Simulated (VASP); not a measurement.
Write the native input for VASP 6.6.1 that does the following.

| Quantity | Value |
| --- | --- |
| Task | single point |
| Functional | PBE |
| Potentials or basis | VASP PAW PBE potentials, release 64 (Pb_d) |
| Cutoff | 500 eV |
| k mesh | 14 × 14 × 14 |
| Occupations | gaussian, width 0.05 eV |
| Spin | non-collinear spin, zero start, spin-orbit coupling |
| Starting moments | [[0.0, 0.0, 0.0]] μB |
| Dipole correction | no |
| Further INCAR settings | ALGO = Normal; EDIFF = 1e-06; NBANDS = 25 |

The structure of Pb lies in POSCAR:

```
Pb
1.0
    0.0000000000      2.5212292213      2.5212292213
    2.5212292213      0.0000000000      2.5212292213
    2.5212292213      2.5212292213      0.0000000000
Pb
1
Direct
    0.0000000000      0.0000000000      0.0000000000
```

The input as run:

INCAR

```
PREC     = Accurate       # precision mode
ENCUT    = 500            # plane-wave cutoff, eV
EDIFF    = 1E-6           # SCF threshold, eV
ISMEAR   = 0              # smearing method
SIGMA    = 0.05           # smearing width, eV
LREAL    = False          # projectors in reciprocal space
LASPH    = True           # aspherical terms in the spheres
NELM     = 200            # most SCF steps
ALGO     = Normal         # electronic algorithm
ISIF     = 2              # what is computed and relaxed
LWAVE    = False          # write WAVECAR
LCHARG   = True           # write CHGCAR
MAGMOM   = 0 0 0          # initial moments
LORBIT   = 11             # projections on sites
LSORBIT  = True           # spin-orbit coupling
GGA_COMPAT= False        
LORBMOM  = True         
GGA      = PE             # functional
LVHAR    = True         
NBANDS   = 25             # bands
```

KPOINTS

```
regular mesh
0
Gamma
  14 14 14
```

Potentials or basis: VASP PAW PBE potentials, release 64 (Pb_d).

Run with:

```bash
$ cat potpaw_PBE.64/Pb_d/POTCAR > POTCAR
$ mpirun -np 1 vasp_ncl > vasp.out
```

It gave:

```json
{
  "Pressure": "0.0 GPa",
  "Net moment": "0.00 μB per cell",
  "Valence electrons inside the program's atomic spheres": "Pb 11.95"
}
```

It took 3.3 min on 1 thread of Oxide Virtual Turin-like Processor (shared host), peak memory 0.28 GiB.
